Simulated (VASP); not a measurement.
# SnO3 (Pm-3m) in VASP: single point with PBE

Aim: the single point of SnO3 with PBE.

All numbers are computed with VASP 6.6.1; they aren't measurements. Logs are shortened: lines on timing, memory, paths and dates and some standing lists are left out, and cuts for length are marked.

## Step 1: The cell of the first run

The structure is cubic, space group Pm-3m (No. 221). Conventional cell: a = 6.042 Å, b = 6.042 Å, c = 6.042 Å, α = 90.00°, β = 90.00°, γ = 90.00°. Sn (site symmetry m-3m) has 6 O at 2.36 Å within 3.1 Å. Sn (site symmetry m-3m) has 24 O at 4.32 Å and 8 Sn at 5.23 Å within 5.7 Å. O (site symmetry 4mm) has 1 O at 1.32 Å within 1.8 Å.

The cell was generated, and may not be a known phase.

## Step 2: Single point, PBE

The input, INCAR:

```
SYSTEM = SnO3
  PREC = Accurate
  ENCUT = 1340
  EDIFF = 1E-6
  ISMEAR = 0
  SIGMA = 0.1
  LREAL = .False.
  LASPH = .True.
  NELM = 120
  ALGO = Normal
  ISIF = 2
  LWAVE = .False.
  LCHARG = .False.
  GGA = PE
  NBANDS = 42
  GGA_COMPAT = .False.
```

The input, KPOINTS:

```
regular mesh
0
Gamma
  4 4 4
  0 0 0
```

The input, POSCAR:

```
SnO3
1.0
    6.0421142899      0.0000000000      0.0000000000
    0.0000000000      6.0421142899      0.0000000000
    0.0000000000      0.0000000000      6.0421142899
Sn O
2 6
Direct
    0.5000000000      0.5000000000      0.5000000000
    0.0000000000      0.0000000000      0.0000000000
    0.1091221595      0.5000000000      0.5000000000
    0.8908778405      0.5000000000      0.5000000000
    0.5000000000      0.1091221595      0.5000000000
    0.5000000000      0.8908778405      0.5000000000
    0.5000000000      0.5000000000      0.1091221595
    0.5000000000      0.5000000000      0.8908778405
```

Potentials or basis: VASP PAW PBE potentials, release 64 (Sn_d, O_h).

Run with:

```sh
cat potpaw_PBE.64/Sn_d/POTCAR potpaw_PBE.64/O_h/POTCAR > POTCAR
mpirun -np 1 vasp_std > vasp.out
```

OUTCAR:

```text
SYSTEM = SnO3
   PREC = Accurate
   ENCUT = 1340
   EDIFF = 1E-6
   ISMEAR = 0
   LREAL = .False.
   LASPH = .True.
   NELM = 120
   ISIF = 2
   GGA = PE

 ion  position               nearest neighbor table
   1  0.500  0.500  0.500-   4 2.36   6 2.36   8 2.36   3 2.36   7 2.36   5 2.36
   2  0.000  0.000  0.000-
   3  0.109  0.500  0.500-   4 1.32   1 2.36
   4  0.891  0.500  0.500-   3 1.32   1 2.36
   5  0.500  0.109  0.500-   6 1.32   1 2.36
   6  0.500  0.891  0.500-   5 1.32   1 2.36
   7  0.500  0.500  0.109-   8 1.32   1 2.36
   8  0.500  0.500  0.891-   7 1.32   1 2.36

  LATTYP: Found a simple cubic cell.
 ALAT       =     6.0421142899

  Lattice vectors:

 A1 = (   6.0421142899,   0.0000000000,   0.0000000000)
 A2 = (   0.0000000000,   6.0421142899,   0.0000000000)
 A3 = (   0.0000000000,   0.0000000000,   6.0421142899)

Analysis of symmetry for initial positions (statically):
=====================================================================
 Subroutine PRICEL returns:
 Original cell was already a primitive cell.

 Routine SETGRP: Setting up the symmetry group for a
 simple cubic supercell.

 Subroutine GETGRP returns: Found 48 space group operations
 (whereof 48 operations were pure point group operations)
 out of a pool of 48 trial point group operations.

The static configuration has the point symmetry O_h .

Analysis of symmetry for dynamics (positions and initial velocities):
=====================================================================
 Subroutine PRICEL returns:
 Original cell was already a primitive cell.

 Routine SETGRP: Setting up the symmetry group for a
 simple cubic supercell.

 Subroutine GETGRP returns: Found 48 space group operations
 (whereof 48 operations were pure point group operations)
 out of a pool of 48 trial point group operations.

The dynamic configuration has the point symmetry O_h .

 Subroutine INISYM returns: Found 48 space group operations
 (whereof 48 operations are pure point group operations),
 and found     1 'primitive' translations

----------------------------------------------------------------------------------------

[... 89 lines left out ...]
   EDIFF  = 0.1E-05   stopping-criterion for ELM
   LREAL  =      F    real-space projection
   EDIFFG = 0.1E-04   stopping-criterion for IOM
   NSW    =      0    number of steps for IOM
   IBRION =     -1    ionic relax: 0-MD 1-quasi-New 2-CG
   NFREE  =      0    steps in history (QN), initial steepest desc. (CG)
   ISIF   =      2    stress and relaxation
   ISYM   =      2    0-nonsym 1-usesym 2-fastsym
   POTIM  = 0.5000    time-step for ionic-motion
   TEBEG  =    0.0;   TEEND  =   0.0 temperature during run
   PSTRESS=    0.0 pullay stress
   NELECT =      64.0000    total number of electrons
   NUPDOWN=      -1.0000    fix difference up-down
   EMIN   =  10.00;   EMAX   =-10.00  energy-range for DOS
   EFERMI =   0.00;   METHOD = LEGACY
   ISMEAR =     0;   SIGMA  =   0.10  broadening in eV -4-tet -1-fermi 0-gaus
   EFERMI_NEDOS =   21; number of points for ismear=-14 and -15
   IALGO  =     38    algorithm
   IMIX   =      4    mixing-type and parameters
     AMIX     =   0.40;   BMIX     =  1.00
     AMIX_MAG =   1.60;   BMIX_MAG =  1.00
  volume/ion in A,a.u.               =      27.57       186.07
  Fermi-wavevector in a.u.,A,eV,Ry     =   1.083792  2.048070 15.981469  1.174605
  Thomas-Fermi vector in A             =   2.219866
   LORBIT       =      0    0 simple, 1 ext, 2 COOP (PROOUT), +10 PAW based schemes
   GGA     = PE    functional components
   LHFCALC =     F    Hartree Fock is set to
   AEXX    =    0.0000 exact exchange contribution
   IVDW    =     0    specifies the selected vdW correction
   LEPSILON=     F    determine dielectric tensor
   LRPA    =     F    only Hartree local field effects (RPA)
 non-spin polarized calculation
 Gauss-broadening in eV      SIGMA  =   0.10
  energy-cutoff  :     1340.00
  volume of cell :      220.58
 maximum number of plane-waves:     24656
   NGX = 37   NGY = 37   NGZ = 37

 number of electron      63.9999998 magnetization

 Free energy of the ion-electron system (eV)
  ---------------------------------------------------
  ext. energy  EPLUGINS =         0.00000000
  ---------------------------------------------------
  free energy    TOTEN  =       -33.60708646 eV

  energy without entropy =      -33.51210950  energy(sigma->0) =      -33.55959798

 E-fermi :   0.3828     XC(G=0):  -6.8010

 val. band max:        0.3787090215   @ k =   0.5000   0.2500   0.0000
 cond. band min:       0.3886899402   @ k =   0.2500   0.2500   0.0000
 fundamental gap:      0.0099809187
 Fermi energy:         0.3827626952

 k-point     1 :       0.0000    0.0000    0.0000
  band No.  band energies     occupation
      1     -23.1723      2.00000
      2     -23.1490      2.00000
      3     -23.1490      2.00000
      4     -22.7812      2.00000
      5     -22.7812      2.00000
      6     -22.7794      2.00000
[... 439 lines left out ...]
     41       7.4112      0.00000
     42       7.4113      0.00000

------------------------ aborting loop because EDIFF is reached ----------------------------------------

  FORCE on cell =-STRESS in cart. coord.  units (eV):
  Direction    XX          YY          ZZ          XY          YZ          ZX
  --------------------------------------------------------------------------------------
  -------------------------------------------------------------------------------------
  Total       -0.1085153     -0.1085153     -0.1085153      0.0000000      0.0000000      0.0000000
  in kB       -0.7881972     -0.7881972     -0.7881972      0.0000000      0.0000000      0.0000000
  external PRESSURE =      -0.7881972 kB  Pullay stress =       0.0000000 kB

 VOLUME and BASIS-vectors are now :
 -----------------------------------------------------------------------------
  energy-cutoff  :     1340.00
  volume of cell :      220.58
      direct lattice vectors                 reciprocal lattice vectors
     6.042114290  0.000000000  0.000000000     0.165504979  0.000000000  0.000000000
     0.000000000  6.042114290  0.000000000     0.000000000  0.165504979  0.000000000
     0.000000000  0.000000000  6.042114290     0.000000000  0.000000000  0.165504979

 POSITION                                       TOTAL-FORCE (eV/Angst)
 -----------------------------------------------------------------------------------
      3.02106      3.02106      3.02106         0.000000      0.000000     -0.000000
      0.00000      0.00000      0.00000         0.000000      0.000000     -0.000000
      0.65933      3.02106      3.02106         0.017036     -0.000000     -0.000000
      5.38279      3.02106      3.02106        -0.017036      0.000000     -0.000000
      3.02106      0.65933      3.02106         0.000000      0.017036     -0.000000
      3.02106      5.38279      3.02106         0.000000     -0.017036     -0.000000
      3.02106      3.02106      0.65933        -0.000000      0.000000      0.017036
      3.02106      3.02106      5.38279         0.000000     -0.000000     -0.017036
 -----------------------------------------------------------------------------------
    total drift:                                0.000000      0.000000      0.000000

  FREE ENERGIE OF THE ION-ELECTRON SYSTEM (eV)
  ---------------------------------------------------
  free  energy   TOTEN  =       -33.6070864559 eV

  energy  without entropy=      -33.5121095033  energy(sigma->0) =      -33.55959798
```

It took 4.9 min on 1 thread of Intel Xeon 6975P-C (Granite Rapids), shared host; peak memory 0.9 GiB.

Results:

```yaml
Free_energy: -33.6071 eV
Pressure: -0.1 GPa
Largest_force: 0.017 eV/Å
Band_gap_on_the_k_mesh: zero (bands 32 and 33 overlap by 0.42 eV)
```

Forces on the atoms (eV/Å):
```
Sn   0.000  0.000  0.000
Sn   0.000  0.000  0.000
O    0.017  0.000  0.000
O   -0.017  0.000  0.000
O    0.000  0.017  0.000
O    0.000 -0.017  0.000
O    0.000  0.000  0.017
O    0.000  0.000 -0.017
```

Levels at points of the mesh, in eV from the Fermi level:
| k point | band 29 | band 30 | band 31 | band 32 | band 33 | band 34 | band 35 | band 36 |
| --- | --- | --- | --- | --- | --- | --- | --- | --- |
| (0.00, 0.00, 0.00) | -0.55 | -0.55 | 0.28 | 0.28 | 0.28 | 0.29 | 0.29 | 0.29 |
| (0.50, 0.00, 0.00) | -0.35 | -0.35 | -0.19 | -0.19 | -0.13 | 0.29 | 0.34 | 0.34 |
| (0.50, 0.50, 0.00) | -0.34 | -0.34 | -0.13 | -0.13 | -0.01 | 0.10 | 0.10 | 0.25 |
| (0.50, 0.50, 0.50) | -0.45 | -0.45 | -0.02 | -0.02 | -0.02 | 0.09 | 0.09 | 0.09 |

Caveat: semilocal functionals underestimate gaps, and a narrow one can read as zero; spin-orbit coupling is left out, which moves the levels of the heavy elements.
